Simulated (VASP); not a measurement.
Write the native input for VASP 6.6.1 that does the following.

```yaml
Task: single point
Functional: LDA
Potentials_or_basis: VASP PAW LDA potentials, release 64 (Se)
Cutoff: 520 eV
k_mesh: 18 × 18 × 18
Occupations: gaussian, width 0.15 eV
Spin: no spin polarisation
Dipole_correction: no
Further_INCAR_settings: ALGO = Normal; EDIFF = 1e-06; NBANDS = 9
```

The structure of Se lies in POSCAR:

```
Se
1.0
    2.8897751488      0.0000000000      0.0000000000
    0.0000000000      2.8897751488      0.0000000000
    0.0000000000      0.0000000000      2.6585931369
Se
1
Direct
    0.0000000000      0.0000000000      0.0000000000
```

This cell differs from its parent crystal: ratio of the length along z to the lengths across it x 0.92, volume and fractional coordinates fixed.

The input as run:

INCAR

```
SYSTEM = Se
PREC = Accurate ; ENCUT = 520
EDIFF = 1E-6 ; ISMEAR = 0
SIGMA = 0.15 ; LREAL = .False.
LASPH = .True. ; NELM = 100
ALGO = Normal ; ISIF = 2
LWAVE = .False. ; LCHARG = .False.
GGA = CA ; NBANDS = 9
```

KPOINTS

```
Automatic mesh
0
Gamma
  18 18 18
  0 0 0
```

Potentials or basis: VASP PAW LDA potentials, release 64 (Se).

Run with:

```console
$ cat potpaw_LDA.64/Se/POTCAR > POTCAR
$ mpirun -np 1 vasp_std > vasp.out
```

Results of the run:

```
Pressure               : -2.6 GPa
Band gap on the k mesh : zero (bands 3 and 4 overlap by 5.93 eV)
```

Caveat: the stress differs along the axes, from -5 to 2 GPa.

It took 25 s on 1 thread of Intel(R) Xeon(R) Platinum 8488C (Sapphire Rapids), on a shared host, peak memory 0.2 GiB.
